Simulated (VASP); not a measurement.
Crystal: MnHg.

```
CELL_PARAMETERS angstrom
3.31500 0.00000 0.00000
0.00000 3.31500 0.00000
0.00000 0.00000 3.31500
ATOMIC_POSITIONS crystal
Mn 0.50000 0.50000 0.50000
Hg 0.00000 0.00000 0.00000
```

- Program: VASP 6.6.1
- Task: relaxation of cell and atoms
- Functional: PBE
- Potentials or basis: VASP PAW PBE potentials, release 64 (Mn_pv, Hg)
- Cutoff: 500 eV
- k mesh: 12 × 12 × 12
- Occupations: gaussian, width 0.1 eV
- Spin: no spin polarisation

At the start: pressure -14.5 GPa; volume 18.21 Å³/atom.

Question: How do energy, volume and symmetry change on relaxing?

Answer: Over 6 steps the energy falls by 132.0 meV/atom and the volume is 15.72 Å³/atom (-13.7 %); space group Pm-3m (No. 221, to 0.1 Å) before and after.

Step by step:
| step | energy change (eV) | largest force (eV/Å) | pressure (GPa) | volume (Å³) |
| --- | --- | --- | --- | --- |
| 1 | 0.0000 | 0.0000 | -14.47 | 36.43 |
| 2 | -0.1035 | 0.0000 | 18.98 | 28.43 |
| 3 | -0.2640 | 0.0000 | -0.25 | 31.49 |
| 4 | -0.2640 | 0.0000 | 0.17 | 31.40 |
| 5 | -0.2640 | 0.0000 | -0.16 | 31.47 |
| 6 | -0.2640 | 0.0000 | 0.01 | 31.43 |

Final structure:
```
Mn Hg
1.0
     3.15600    0.00000    0.00000
     0.00000    3.15600    0.00000
     0.00000    0.00000    3.15600
Mn Hg
1 1
Direct
  0.50000 0.50000 0.50000
  0.00000 0.00000 0.00000
```

Caveat: the run has no spin polarisation.

Cost: the PBE cell relaxation behind this (2 atoms in its input) took 48 s (wall time) on one MPI rank of Intel Xeon 6975P-C (Granite Rapids). Launch command: `mpirun -np 1 vasp_std > vasp.out`. The host was shared, so the time is rough.
